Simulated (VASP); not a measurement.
# C in VASP: notebook, part 2 of 2

VASP 6.6.1. The steps go on from the part before.

### Step 4. Single point, PBE

This run uses another cell than the first one.

Contents of INCAR:

```
SYSTEM = C
PREC     = Accurate       ! precision mode
ENCUT    = 520            ! plane-wave cutoff, eV
EDIFF    = 1E-6           ! SCF threshold, eV
ISMEAR   = 0              ! smearing method
SIGMA    = 0.05           ! smearing width, eV
LREAL    = .False.        ! projectors in reciprocal space
LASPH    = .True.         ! aspherical terms in the spheres
NELM     = 120            ! most SCF steps
ALGO     = Normal         ! electronic algorithm
ISIF     = 2              ! what is computed and relaxed
LWAVE    = .False.        ! write WAVECAR
LCHARG   = .False.        ! write CHGCAR
LDIPOL   = .True.       
IDIPOL   = 3            
DIPOL    = 0.5 0.5 0.500
GGA      = PE             ! functional
NBANDS   = 21             ! bands
GGA_COMPAT= .False.      
NELMDL   = -8
```

Contents of KPOINTS:

```
regular mesh
0
Gamma
  15 15 1
  0 0 0
```

Contents of POSCAR:

```
C
1.0
    2.4700000000      0.0000000000      0.0000000000
   -1.2350000000      2.1390827470      0.0000000000
    0.0000000000      0.0000000000     33.5564191210
C
6
Direct
    0.0000000000      0.0000000000      0.3990163401
    0.6666666667      0.3333333333      0.3990027879
    0.0000000000      0.0000000000      0.4999082065
    0.3333333333      0.6666666667      0.4999084211
    0.0000000000      0.0000000000      0.6009829272
    0.6666666667      0.3333333333      0.6009972121
```

Potentials or basis: VASP PAW PBE potentials, release 64 (C).

Run with:

```bash
cat potpaw_PBE.64/C/POTCAR > POTCAR
mpirun -np 1 vasp_std > vasp.out
```

OUTCAR:

```text
SYSTEM = C
   PREC = Accurate
   ENCUT = 520
   EDIFF = 1E-6
   ISMEAR = 0
   LREAL = .False.
   LASPH = .True.
   NELM = 120
   ISIF = 2
   GGA = PE
   NELMDL = -8

 ion  position               nearest neighbor table
   1  0.000  0.000  0.399-   2 1.43   2 1.43   2 1.43
   2  0.667  0.333  0.399-   1 1.43   1 1.43   1 1.43
   3  0.000  0.000  0.500-   4 1.43   4 1.43   4 1.43
   4  0.333  0.667  0.500-   3 1.43   3 1.43   3 1.43
   5  0.000  0.000  0.601-   6 1.43   6 1.43   6 1.43
   6  0.667  0.333  0.601-   5 1.43   5 1.43   5 1.43

  LATTYP: Found a hexagonal cell.
 ALAT       =     2.4700000000
 C/A-ratio  =    13.5855947858

  Lattice vectors:

 A1 = (   2.4700000000,   0.0000000000,   0.0000000000)
 A2 = (  -1.2350000000,   2.1390827470,   0.0000000000)
 A3 = (   0.0000000000,   0.0000000000,  33.5564191210)

Analysis of symmetry for initial positions (statically):
=====================================================================
 Subroutine PRICEL returns:
 Original cell was already a primitive cell.

 Routine SETGRP: Setting up the symmetry group for a
[... 189 lines left out ...]
      1     -21.1708      2.00000
      2     -21.0780      2.00000
      3     -20.9736      2.00000
      4      -9.8081      2.00000
      5      -9.1910      2.00000
      6      -8.4937      2.00000
[... 565 lines left out ...]
     20       9.7703      0.00000
     21       9.9760      0.00000

 [... further k-points ...]

------------------------ aborting loop because EDIFF is reached ----------------------------------------

 vacuum level on the upper side and lower side of the slab       (xc-potential included)        -0.009        -0.008

  FORCE on cell =-STRESS in cart. coord.  units (eV):
  Direction    XX          YY          ZZ          XY          YZ          ZX
  --------------------------------------------------------------------------------------
  -------------------------------------------------------------------------------------
  Total       -0.4157375     -0.4157375      0.6608171      0.0000000      0.0000000      0.0000000
  in kB       -3.7569003     -3.7569003      5.9716138      0.0000000      0.0000000      0.0000000
  external PRESSURE =      -0.5140622 kB  Pullay stress =       0.0000000 kB

 VOLUME and BASIS-vectors are now :
 -----------------------------------------------------------------------------
  energy-cutoff  :      520.00
  volume of cell :      177.30
      direct lattice vectors                 reciprocal lattice vectors
     2.470000000  0.000000000  0.000000000     0.404858300  0.233745048  0.000000000
    -1.235000000  2.139082747  0.000000000     0.000000000  0.467490097  0.000000000
     0.000000000  0.000000000 33.556419121     0.000000000  0.000000000  0.029800558

 POSITION                                       TOTAL-FORCE (eV/Angst)
 -----------------------------------------------------------------------------------
      0.00000      0.00000     13.38956         0.000000     -0.000000     -0.051146
      1.23500      0.71303     13.38910         0.000000     -0.000000     -0.052023
      0.00000      0.00000     16.77513        -0.000000      0.000000      0.001009
     -0.00000      1.42606     16.77514        -0.000000      0.000000      0.001127
      0.00000      0.00000     20.16683         0.000000      0.000000      0.050667
      1.23500      0.71303     20.16731        -0.000000      0.000000      0.050366
 -----------------------------------------------------------------------------------
    total drift:                               -0.000000      0.000000     -0.000034

  FREE ENERGIE OF THE ION-ELECTRON SYSTEM (eV)
  ---------------------------------------------------
  free  energy   TOTEN  =       -55.3009747181 eV

  energy  without entropy=      -55.2999867962  energy(sigma->0) =      -55.30048076

 vacuum level on the upper side and lower side of the slab         2.675         2.676
```

OSZICAR:

```text
N       E                     dE             d eps       ncg     rms          rms(c)
DAV:   1     0.168662720076E+03    0.16866E+03   -0.10056E+04  1166   0.890E+02
DAV:   2    -0.410154951163E+02   -0.20968E+03   -0.19159E+03  1645   0.215E+02
DAV:   3    -0.585129493237E+02   -0.17497E+02   -0.17431E+02  1432   0.695E+01
[... 18 lines left out ...]
DAV:  22    -0.553009492632E+02   -0.21038E-04   -0.85632E-07  1262   0.341E-03    0.632E-04
DAV:  23    -0.553009641083E+02   -0.14845E-04   -0.43351E-07  1153   0.213E-03    0.583E-04
DAV:  24    -0.553009700465E+02   -0.59382E-05   -0.61766E-08  1107   0.109E-03    0.240E-04
DAV:  25    -0.553009737234E+02   -0.36769E-05   -0.36151E-08  1062   0.721E-04    0.125E-04
DAV:  26    -0.553009747181E+02   -0.99467E-06   -0.57968E-09  1123   0.387E-04
   1 F= -.55300975E+02 E0= -.55300481E+02  d E =-.987922E-03
```

stdout:

```text
POSCAR found type information on POSCAR C
 POSCAR found :  1 types and       6 ions
 scaLAPACK will be used
 LDA part: xc-table for (Slater+PW92), standard interpolation
 POSCAR, INCAR and KPOINTS ok, starting setup
 FFT: planning ... GRIDC
 FFT: planning ... GRID_SOFT
 FFT: planning ... GRID
 WAVECAR not read
 entering main loop
```

It took 2.3 min on 1 thread of Intel Xeon 8481C, shared host; peak memory 0.29 GiB.

What came out:

- Free energy: -55.3010 eV
- Largest force: 0.052 eV/Å

Forces in eV/Å, atoms in the order of the input:
```
C    0.000  0.000 -0.051
C    0.000  0.000 -0.052
C    0.000  0.000  0.001
C    0.000  0.000  0.001
C    0.000  0.000  0.051
C    0.000  0.000  0.050
```

### Step 5. Summary

```tsv
cell	largest force (eV/Å)
a = 2.465, b = 2.465, c = 15.777 Å, angles 90.0, 90.0, 120.0°, 6 atoms, atomic positions A	0.05
a = 2.465, b = 2.465, c = 33.554 Å, angles 90.0, 90.0, 120.0°, 6 atoms, atomic positions A	0.05
a = 2.470, b = 2.470, c = 33.556 Å, angles 90.0, 90.0, 120.0°, 6 atoms, atomic positions B	0.05
```

Alike in all rows: task single point; level PBE; potentials or basis VASP PAW PBE potentials, release 64 (C); no spin polarisation; k mesh 15 × 15 × 1; cutoff (eV) 520; smearing gaussian 0.05 eV.

Absolute energies hang on the potentials; compare differences alone.
